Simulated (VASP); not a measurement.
# BTe (P6_3/mmc) in VASP: single point with PBE

Aim: the single point of BTe with PBE.

All numbers are computed with VASP 6.6.1; they aren't measurements. Logs are shortened: lines on timing, memory, paths and dates and some standing lists are left out, and cuts for length are marked.

## 1. The cell of the first run

It takes space group P6_3/mmc (No. 194, hexagonal). The conventional cell has a = 3.886 Å, b = 3.886 Å, c = 5.551 Å, α = 90.00°, β = 90.00°, γ = 120.00°. Within 3.5 Å of B (site symmetry -3m) lie 6 Te at 2.64 Å and 2 B at 2.78 Å. Te (site symmetry -6m2) has 6 B at 2.64 Å and 6 Te at 3.57 Å within 3.6 Å.

## 2. Single point, PBE

INCAR reads:

```
PREC = Accurate
ENCUT = 500
EDIFF = 1E-6
ISMEAR = 0
SIGMA = 0.1
LREAL = False
LASPH = True
NELM = 120
ALGO = Normal
ISIF = 2
LWAVE = False
LCHARG = False
GGA = PE
NBANDS = 17
GGA_COMPAT = False
```

KPOINTS reads:

```
Automatic mesh
0
Gamma
  6 6 4
```

POSCAR reads:

```
BTe
1.0
    3.8859408210      0.0000000000      0.0000000000
   -1.9429704105      3.3653234686      0.0000000000
    0.0000000000      0.0000000000      5.5513444956
B Te
2 2
Direct
    0.0000000000      0.0000000000      0.0000000000
    0.0000000000      0.0000000000      0.5000000000
    0.3333333333      0.6666666667      0.2500000000
    0.6666666667      0.3333333333      0.7500000000
```

Potentials or basis: VASP PAW PBE potentials, release 64 (B, Te).

The run is started by

```sh
$ cat potpaw_PBE.64/B/POTCAR potpaw_PBE.64/Te/POTCAR > POTCAR
$ mpirun -np 1 vasp_std > vasp.out
```

OUTCAR:

```text
PREC = Accurate
   ENCUT = 500
   EDIFF = 1E-6
   ISMEAR = 0
   LREAL = False
   LASPH = True
   NELM = 120
   ISIF = 2
   GGA = PE

 ion  position               nearest neighbor table
   1  0.000  0.000  0.000-   3 2.64   4 2.64   4 2.64   3 2.64   4 2.64   3 2.64
   2  0.000  0.000  0.500-   3 2.64   4 2.64   4 2.64   3 2.64   4 2.64   3 2.64
   3  0.333  0.667  0.250-   1 2.64   2 2.64   1 2.64   2 2.64   1 2.64   2 2.64   4 3.57   4 3.57
                             4 3.57   4 3.57   4 3.57   4 3.57
   4  0.667  0.333  0.750-   1 2.64   2 2.64   1 2.64   2 2.64   1 2.64   2 2.64   3 3.57   3 3.57
                             3 3.57   3 3.57   3 3.57   3 3.57

  LATTYP: Found a hexagonal cell.
 ALAT       =     3.8859408210
 C/A-ratio  =     1.4285715484

  Lattice vectors:

 A1 = (   3.8859408210,   0.0000000000,   0.0000000000)
 A2 = (  -1.9429704105,   3.3653234686,   0.0000000000)
 A3 = (   0.0000000000,   0.0000000000,   5.5513444956)

Analysis of symmetry for initial positions (statically):
=====================================================================
 Subroutine PRICEL returns:
 Original cell was already a primitive cell.

 Routine SETGRP: Setting up the symmetry group for a
 hexagonal supercell.

 Subroutine GETGRP returns: Found 24 space group operations
 (whereof 12 operations were pure point group operations)
 out of a pool of 24 trial point group operations.

The static configuration has the point symmetry D_3d.
 The point group associated with its full space group is D_6h.

Analysis of symmetry for dynamics (positions and initial velocities):
=====================================================================
 Subroutine PRICEL returns:
 Original cell was already a primitive cell.

 Routine SETGRP: Setting up the symmetry group for a
 hexagonal supercell.

 Subroutine GETGRP returns: Found 24 space group operations
 (whereof 12 operations were pure point group operations)
 out of a pool of 24 trial point group operations.

The dynamic configuration has the point symmetry D_3d.
 The point group associated with its full space group is D_6h.

 Subroutine INISYM returns: Found 24 space group operations
 (whereof 12 operations are pure point group operations),
 and found     1 'primitive' translations

----------------------------------------------------------------------------------------

                                     Primitive cell

  volume of cell :      72.5974

  direct lattice vectors                    reciprocal lattice vectors
     3.885940821  0.000000000  0.000000000     0.257337938  0.148574128  0.000000000
    -1.942970411  3.365323469  0.000000000     0.000000000  0.297148256  0.000000000
     0.000000000  0.000000000  5.551344496     0.000000000  0.000000000  0.180136542

  length of vectors
     3.885940821  3.885940821  5.551344496     0.297148256  0.297148256  0.180136542

  position of ions in fractional coordinates (direct lattice)
     0.000000000  0.000000000  0.000000000
     0.000000000  0.000000000  0.500000000
     0.333333333  0.666666667  0.250000000
     0.666666667  0.333333333  0.750000000

  ion indices of the primitive-cell ions
   primitive index   ion index
                 1           1
                 2           2
                 3           3
                 4           4

----------------------------------------------------------------------------------------

 KPOINTS: Automatic mesh

Automatic generation of k-mesh.
 Grid dimensions read from file:
 generate k-points for:    6    6    4

 Generating k-lattice:

  Cartesian coordinates                     Fractional coordinates (reciprocal lattice)
     0.042889656  0.024762355  0.000000000     0.166666667  0.000000000  0.000000000
     0.000000000  0.049524709  0.000000000     0.000000000  0.166666667  0.000000000
     0.000000000  0.000000000  0.045034135     0.000000000  0.000000000  0.250000000

  Length of vectors
     0.049524709  0.049524709  0.045034135

  Shift w.r.t. Gamma in fractional coordinates (k-lattice)
     0.000000000  0.000000000  0.000000000

 Subroutine IBZKPT returns following result:
 ===========================================

 Found     21 irreducible k-points:

 Following reciprocal coordinates:
            Coordinates               Weight
  0.000000  0.000000  0.000000      1.000000
  0.166667  0.000000  0.000000      6.000000
  0.333333  0.000000  0.000000      6.000000
  0.500000  0.000000  0.000000      3.000000
  0.166667  0.166667  0.000000      6.000000
  0.333333  0.166667  0.000000     12.000000
[... 13 lines left out ...]
  0.333333  0.166667  0.500000     12.000000
  0.333333  0.333333  0.500000      2.000000
   k-points           NKPTS =     21   k-points in BZ     NKDIM =     21   number of bands    NBANDS=     17
   number of dos      NEDOS =    301   number of ions     NIONS =      4
   total plane-waves  NPLWV =  31360
   dimension x,y,z NGX =    28 NGY =   28 NGZ =   40
   dimension x,y,z NGXF=    56 NGYF=   56 NGZF=   80
   ions per type =               2   2
   NGX,Y,Z   is equivalent  to a cutoff of  11.98, 11.98, 11.98 a.u.
   NGXF,Y,Z  is equivalent  to a cutoff of  23.96, 23.96, 23.96 a.u.
 SYSTEM =  unknown system
   PREC   = accura    normal or accurate (medium, high low for compatibility)
   ISTART =      0    job   : 0-new  1-cont  2-samecut
   ICHARG =      2    charge: 1-file 2-atom 10-const
   ISPIN  =      1    spin polarized calculation?
   LNONCOLLINEAR =      F non collinear calculations
   LSORBIT =      F    spin-orbit coupling
   LASPH  =      T    aspherical Exc in radial PAW
   ENCUT  =  500.0 eV  36.75 Ry    6.06 a.u.   7.08  7.08 10.12*2*pi/ulx,y,z
   NELM   =    120;   NELMIN=  2; NELMDL= -5     # of ELM steps
   EDIFF  = 0.1E-05   stopping-criterion for ELM
   LREAL  =      F    real-space projection
   EDIFFG = 0.1E-04   stopping-criterion for IOM
   NSW    =      0    number of steps for IOM
   IBRION =     -1    ionic relax: 0-MD 1-quasi-New 2-CG
   NFREE  =      0    steps in history (QN), initial steepest desc. (CG)
   ISIF   =      2    stress and relaxation
   ISYM   =      2    0-nonsym 1-usesym 2-fastsym
   POTIM  = 0.5000    time-step for ionic-motion
   TEBEG  =    0.0;   TEEND  =   0.0 temperature during run
   PSTRESS=    0.0 pullay stress
   NELECT =      18.0000    total number of electrons
   NUPDOWN=      -1.0000    fix difference up-down
   EMIN   =  10.00;   EMAX   =-10.00  energy-range for DOS
   EFERMI =   0.00;   METHOD = LEGACY
   ISMEAR =     0;   SIGMA  =   0.10  broadening in eV -4-tet -1-fermi 0-gaus
   EFERMI_NEDOS =   21; number of points for ismear=-14 and -15
   IALGO  =     38    algorithm
   IMIX   =      4    mixing-type and parameters
     AMIX     =   0.40;   BMIX     =  1.00
     AMIX_MAG =   1.60;   BMIX_MAG =  1.00
  volume/ion in A,a.u.               =      18.15       122.48
  Fermi-wavevector in a.u.,A,eV,Ry     =   1.028471  1.943528 14.391591  1.057752
  Thomas-Fermi vector in A             =   2.162469
   LORBIT       =      0    0 simple, 1 ext, 2 COOP (PROOUT), +10 PAW based schemes
   GGA     = PE    functional components
   LHFCALC =     F    Hartree Fock is set to
   AEXX    =    0.0000 exact exchange contribution
   IVDW    =     0    specifies the selected vdW correction
   LEPSILON=     F    determine dielectric tensor
   LRPA    =     F    only Hartree local field effects (RPA)
 non-spin polarized calculation
 Gauss-broadening in eV      SIGMA  =   0.10
  energy-cutoff  :      500.00
  volume of cell :       72.60
 maximum number of plane-waves:      1866
   NGX = 15   NGY = 15   NGZ = 21

 number of electron      17.9999999 magnetization

 Free energy of the ion-electron system (eV)
  ---------------------------------------------------
  ext. energy  EPLUGINS =         0.00000000
  ---------------------------------------------------
  free energy    TOTEN  =       -14.22949798 eV

  energy without entropy =      -14.21735149  energy(sigma->0) =      -14.22342474

 E-fermi :   7.9426     XC(G=0): -10.4616

 val. band max:        7.8505635801   @ k =   0.3333   0.1667   0.5000
 cond. band min:       7.9523116275   @ k =   0.3333   0.3333   0.5000
 fundamental gap:      0.1017480475
 Fermi energy:         7.9426067293

 k-point     1 :       0.0000    0.0000    0.0000
  band No.  band energies     occupation
      1      -6.6338      2.00000
      2      -3.5102      2.00000
      3      -0.3599      2.00000
      4       5.5741      2.00000
      5       5.5741      2.00000
      6       5.8293      2.00000
[... 9 lines left out ...]
     16      13.2400      0.00000
     17      13.7702      0.00000

 k-point     2 :       0.1667    0.0000    0.0000
  band No.  band energies     occupation
      1      -6.3176      2.00000
      2      -3.3393      2.00000
      3      -0.0196      2.00000
      4       2.8149      2.00000
      5       4.5674      2.00000
      6       4.8543      2.00000
[... 9 lines left out ...]
     16      12.7056      0.00000
     17      13.4811      0.00000

 k-point     3 :       0.3333    0.0000    0.0000
  band No.  band energies     occupation
      1      -5.4129      2.00000
      2      -3.1528      2.00000
      3       0.5582      2.00000
      4       0.9884      2.00000
      5       3.0344      2.00000
      6       3.6294      2.00000
[... 9 lines left out ...]
     16      14.0654      0.00000
     17      15.5996      0.00000

 k-point     4 :       0.5000    0.0000    0.0000
  band No.  band energies     occupation
      1      -4.3896      2.00000
      2      -3.6970      2.00000
      3      -0.0554      2.00000
      4       2.1209      2.00000
      5       2.5057      2.00000
      6       2.7526      2.00000
[... 9 lines left out ...]
     16      14.8897      0.00000
     17      16.1679      0.00000
[... 283 lines left out ...]
      1      -4.7427      2.00000
      2      -4.7427      2.00000
      3       1.4850      2.00000
      4       1.4850      2.00000
      5       3.6684      2.00000
      6       3.6684      2.00000
[... 9 lines left out ...]
     16      13.3560      0.00000
     17      14.9946      0.00000

 k-point    20 :       0.3333    0.1667    0.5000
  band No.  band energies     occupation
      1      -3.9331      2.00000
      2      -3.9331      2.00000
      3       0.0028      2.00000
      4       0.0028      2.00000
      5       2.6899      2.00000
      6       2.6899      2.00000
[... 9 lines left out ...]
     16      13.4680      0.00000
     17      15.9970      0.00000

 k-point    21 :       0.3333    0.3333    0.5000
  band No.  band energies     occupation
      1      -3.5722      2.00000
      2      -3.5722      2.00000
      3      -0.1219      2.00000
      4      -0.1219      2.00000
      5       1.5638      2.00000
      6       1.5638      2.00000
[... 9 lines left out ...]
     16      13.0187      0.00000
     17      15.5048      0.00000

------------------------ aborting loop because EDIFF is reached ----------------------------------------

  FORCE on cell =-STRESS in cart. coord.  units (eV):
  Direction    XX          YY          ZZ          XY          YZ          ZX
  --------------------------------------------------------------------------------------
  -------------------------------------------------------------------------------------
  Total       -3.5250356     -3.5250356      4.7868067      0.0000000      0.0000000      0.0000000
  in kB      -77.7952196    -77.7952196    105.6416793      0.0000000      0.0000000      0.0000000
  external PRESSURE =     -16.6495866 kB  Pullay stress =       0.0000000 kB

 VOLUME and BASIS-vectors are now :
 -----------------------------------------------------------------------------
  energy-cutoff  :      500.00
  volume of cell :       72.60
      direct lattice vectors                 reciprocal lattice vectors
     3.885940821  0.000000000  0.000000000     0.257337938  0.148574128  0.000000000
    -1.942970411  3.365323469  0.000000000     0.000000000  0.297148256  0.000000000
     0.000000000  0.000000000  5.551344496     0.000000000  0.000000000  0.180136542

 POSITION                                       TOTAL-FORCE (eV/Angst)
 -----------------------------------------------------------------------------------
      0.00000      0.00000      0.00000        -0.000000      0.000000      0.000000
      0.00000      0.00000      2.77567        -0.000000      0.000000      0.000000
     -0.00000      2.24355      1.38784        -0.000000      0.000000     -0.000000
      1.94297      1.12177      4.16351         0.000000     -0.000000     -0.000000
 -----------------------------------------------------------------------------------
    total drift:                                0.000000     -0.000000     -0.000000

  FREE ENERGIE OF THE ION-ELECTRON SYSTEM (eV)
  ---------------------------------------------------
  free  energy   TOTEN  =       -14.2294979838 eV

  energy  without entropy=      -14.2173514872  energy(sigma->0) =      -14.22342474
```

Run time: 27 s. Hardware: 1 thread of Intel Xeon 8481C, shared host; peak memory 0.18 GiB.

What came out:

```
Free energy            : -14.2295 eV
Pressure               : -1.7 GPa
Band gap on the k mesh : zero (bands 9 and 10 overlap by 1.62 eV)
```

Stress tensor (GPa, compression positive):
```
-7.78  0.00  0.00
 0.00 -7.78  0.00
 0.00  0.00 10.56
```

Caveat: the stress differs along the axes, from -8 to 11 GPa; spin-orbit coupling is left out, which moves the levels of the heavy elements.

The gap in the log of VASP goes by the Fermi energy; the results here count the filled bands.